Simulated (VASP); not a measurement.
Runs of VASP 6.6.1 on LiH. Symmetry: Fm-3m, No. 225, cubic system. The conventional cell has a = 4.074 Å, b = 4.074 Å, c = 4.074 Å, α = 90.00°, β = 90.00°, γ = 90.00°. Within 2.7 Å of Li (site symmetry m-3m) lie 6 H at 2.04 Å. Within 2.7 Å of H (site symmetry m-3m) lie 6 Li at 2.04 Å. 

```csv
level,k mesh,cutoff (eV),grid for exact exchange (PRECFOCK),share of exact exchange,screening parameter,gap on the mesh (eV),pressure (GPa)
PBE,24 × 24 × 24,750,-,-,-,3.01,-1.8
HSE06,8 × 8 × 8,650,Normal,0.25,0.2079 1/Å,(a),-2.4
PBE,10 × 10 × 10,750,-,-,-,3.01,-1.8
PBE,6 × 6 × 6,750,-,-,-,3.01,-1.8
PBE,18 × 18 × 18,750,-,-,-,3.01,-1.8
PBE,12 × 12 × 12,750,-,-,-,3.01,-1.8
```

Alike in all rows: task single point; potentials or basis VASP PAW PBE potentials, release 64 (Li_sv, H); no spin polarisation; cell as given; smearing gaussian 0.01 eV.

Q: Fill in the values left out.

A: (a) 4.00.

Caveats: some runs use coarse meshes; the PAW data sets were made with another functional, which shifts forces and pressure a little (at least some runs).

A k mesh can miss the band edges.

Wall-clock times with 2 atoms in the input: PBE single point (5 runs), 7.3 to 82 s each; HSE06 single point, 5.6 min. They ran on one MPI rank of Intel Xeon (Emerald Rapids). Launch command: `mpirun -np 1 vasp_std > vasp.out`. Each time covers all that its run computed. The hosts were shared with other jobs.
